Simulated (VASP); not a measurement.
Ti:

```xyz
2
Lattice="2.9500 0.0000 0.0000 -1.4750 2.5548 0.0000 0.0000 0.0000 4.6800" Properties=species:S:1:pos:R:3 pbc="T T T"
Ti    0.0000    1.7032    1.1700
Ti    1.4750    0.8516    3.5100
```

| Item | Value |
| --- | --- |
| Program | VASP 6.6.1 |
| Task | relaxation of cell and atoms |
| Functional | LDA |
| Potentials or basis | VASP PAW LDA potentials, release 64 (Ti_sv) |
| Cutoff | 500 eV |
| k mesh | 9 × 9 × 5 |
| Occupations | fermi-dirac, width 0.1 eV |
| Spin | no spin polarisation |

At the start: pressure -9.8 GPa; volume 17.64 Å³/atom.

**Question.** Where does the relaxation end?

**Answer.** Over 6 steps the energy falls by 50.7 meV/atom and the volume is 16.09 Å³/atom (-8.7 %); space group P6_3/mmc (No. 194, to 0.1 Å) before and after.

The path:
```csv
step,energy change (eV),largest force (eV/Å),pressure (GPa),volume (Å³)
1,0.0000,0.0000,-9.80,35.27
2,-0.0397,0.0000,9.66,30.04
3,-0.1013,0.0000,-0.09,32.20
4,-0.1013,0.0000,0.14,32.15
5,-0.1013,0.0000,-0.09,32.21
6,-0.1013,0.0000,-0.02,32.19
```

Final structure:
```yaml
crystal:
  lattice:
    - [2.86228, 0.00000, 0.00000]
    - [-1.43114, 2.47880, 0.00000]
    - [0.00000, 0.00000, 4.53637]
  atoms:
    - { symbol: Ti, position: [0.33333, 0.66667, 0.25000] }
    - { symbol: Ti, position: [0.66667, 0.33333, 0.75000] }
```

Time and hardware: the LDA cell relaxation behind this (2 atoms in its input) needed 1.8 min of wall time on one MPI rank of AMD EPYC 7R43 (Zen 3). The command was `mpirun -np 1 vasp_std > vasp.out`. The host was shared with other jobs.
